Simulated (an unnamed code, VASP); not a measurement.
## One calculation of In, two programs

File INCAR:

```
SYSTEM = In
ALGO     = Fast           ! electronic algorithm
EDIFF    = 1E-7           ! SCF threshold, eV
ENCUT    = 520            ! plane-wave cutoff, eV
GGA      = PE             ! functional
ISIF     = 2              ! what is computed and relaxed
ISMEAR   = 0              ! smearing method
LASPH    = .True.         ! aspherical terms in the spheres
LCHARG   = .False.        ! write CHGCAR
LREAL    = .False.        ! projectors in reciprocal space
LWAVE    = .False.        ! write WAVECAR
NBANDS   = 12             ! bands
NELM     = 80             ! most SCF steps
PREC     = Accurate       ! precision mode
SIGMA    = 0.15           ! smearing width, eV
```

Contents of KPOINTS:

```
k-points
0
Gamma
  20 20 20
  0 0 0
```

POSCAR

```
In
1.0
   -1.6274551432      1.6274551432      2.4393925141
    1.6274551432     -1.6274551432      2.4393925141
    1.6274551432      1.6274551432     -2.4393925141
In
1
Direct
    0.0000000000      0.0000000000      0.0000000000
```

Input for the unnamed code:

```yaml
crystal:
  lattice:
    - [-1.6274551432, 1.6274551432, 2.4393925141]
    - [1.6274551432, -1.6274551432, 2.4393925141]
    - [1.6274551432, 1.6274551432, -2.4393925141]
  atoms:
    - { symbol: In, position: [0.0, 0.0, 0.0] }
basis:
  ecutwfc: 420
kpoints:
  mp_grid: { grid: [20, 20, 20] }
hamiltonian:
  xc: pbe
scf:
  occupations: { method: gaussian, width: 0.15 }
output:
  forces: true
  stress: true
  eigenvalues: true
```

Alike in both runs: task single point; functional PBE; k mesh 20 × 20 × 20; occupations gaussian, width 0.15 eV; no spin polarisation.

```csv
,VASP,unnamed code
version,VASP 6.6.1,unnamed code
potentials or method,"VASP PAW PBE potentials, release 64 (In_d)","scalar-relativistic, plane waves, PAW"
plane-wave cutoff (eV),520,420
valence electrons in the cell,13,13
```

```csv
,VASP,unnamed code,unnamed code less VASP
gap on the k mesh at the Fermi level (eV),none,none,-
pressure (GPa),2.6,2.6,+0.06
"traceless stress, the component that is largest in VASP (GPa)",-0.10,-0.10,+0.001
```

A gap of «none» marks a metal or a gap that the smearing closes. With one functional, cell and mesh, what is left measures potentials, basis and numerics.

How long it took:

|  | unnamed code | VASP |
| --- | --- | --- |
| wall time | 15 s | not given |
| run on | 1 thread | 1 core |
| processor | Arm Neoverse V1 | Intel Xeon Platinum 8488C (Sapphire Rapids) |
| launch command | `dft run input.yaml --threads 1 --pin off --max-ram 2048MiB --backend cpu --events-out ev --progress --plain --runs-dir out` | `mpirun -np 1 vasp_std > vasp.out` |

Each time is that of a single run on a shared host, so it is rough. A run may also have computed things that aren't shown. The unnamed code was a development build. These times show the scale of the cost.
